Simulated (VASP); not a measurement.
Runs of VASP 6.6.1 on CmSe2. The structure is that of space group Fm-3m (No. 225), or close to it. The cells are those of the table. 

| spin | fixed moment (μB) | cell | k mesh | gap on the mesh (eV) | pressure (GPa) | moment (μB) |
| --- | --- | --- | --- | --- | --- | --- |
| collinear | - | a = 5.036 Å, angles 60.0°, 3 atoms | 4 × 4 × 4 | none | -7.1 | 6.89 |
| collinear | - | a = 4.815 Å, angles 60.0°, 3 atoms | 5 × 5 × 5 | none | (a) | 6.90 |
| off | - | a = 4.815 Å, angles 60.0°, 3 atoms | 5 × 5 × 5 | none | -7.4 | - |
| collinear | - | a = 5.123 Å, angles 60.0°, 3 atoms | 4 × 4 × 4 | none | -8.7 | 6.90 |
| collinear | 6.6 | a = 4.815 Å, angles 60.0°, 3 atoms | 5 × 5 × 5 | - | (c) | 6.60 |
| collinear | - | a = 4.811 Å, angles 60.0°, 3 atoms | 4 × 4 × 4 | none | (b) | 6.88 |
| collinear | 3.0 | a = 4.815 Å, angles 60.0°, 3 atoms | 5 × 5 × 5 | - | 0.6 | 3.00 |
| collinear | 5.4 | a = 4.815 Å, angles 60.0°, 3 atoms | 5 × 5 × 5 | - | 0.2 | 5.40 |
| collinear | - | a = 4.867 Å, angles 60.0°, 3 atoms | 4 × 4 × 4 | none | -2.3 | 6.88 |
| collinear | - | a = 4.951 Å, angles 60.0°, 3 atoms | 4 × 4 × 4 | none | -4.9 | 6.88 |
| collinear | - | a = 5.301 Å, angles 60.0°, 3 atoms | 3 × 3 × 3 | none | -10.7 | 6.89 |

Alike in all rows: task single point; level LDA+U; potentials or basis VASP PAW LDA potentials, release 64 (Cm, Se); Cm f U = 6.0 eV; cutoff (eV) 500; smearing gaussian 0.05 eV.

Q: Estimate the missing entries.

A: (a) -0.3; (b) -0.1; (c) -0.2.

Caveats: some runs use coarse meshes; spin-orbit coupling is left out, which moves the levels of the heavy elements; the magnetic or orbital state may not be the lowest (at least some runs); the total moment is fixed, so each spin has its own Fermi level and the state may be an excited one (at least some runs); the cell stands under tension (at least some runs); U without spin polarisation on a metal has little footing (at least some runs).

A k mesh can miss the band edges, and the runs leave out spin-orbit coupling on Cm, Se.

A gap of «none» marks levels without a gap at the run's occupations.

Cost: 11 timed runs behind this (LDA+U single point; inputs of 3 atoms) took 1.8 to 3.1 min of wall time each (median 2.3 min), on one MPI rank of Intel Xeon 8259CL. Launch command: `mpirun -np 1 vasp_std > vasp.out`. The hosts were shared, so the times are rough.
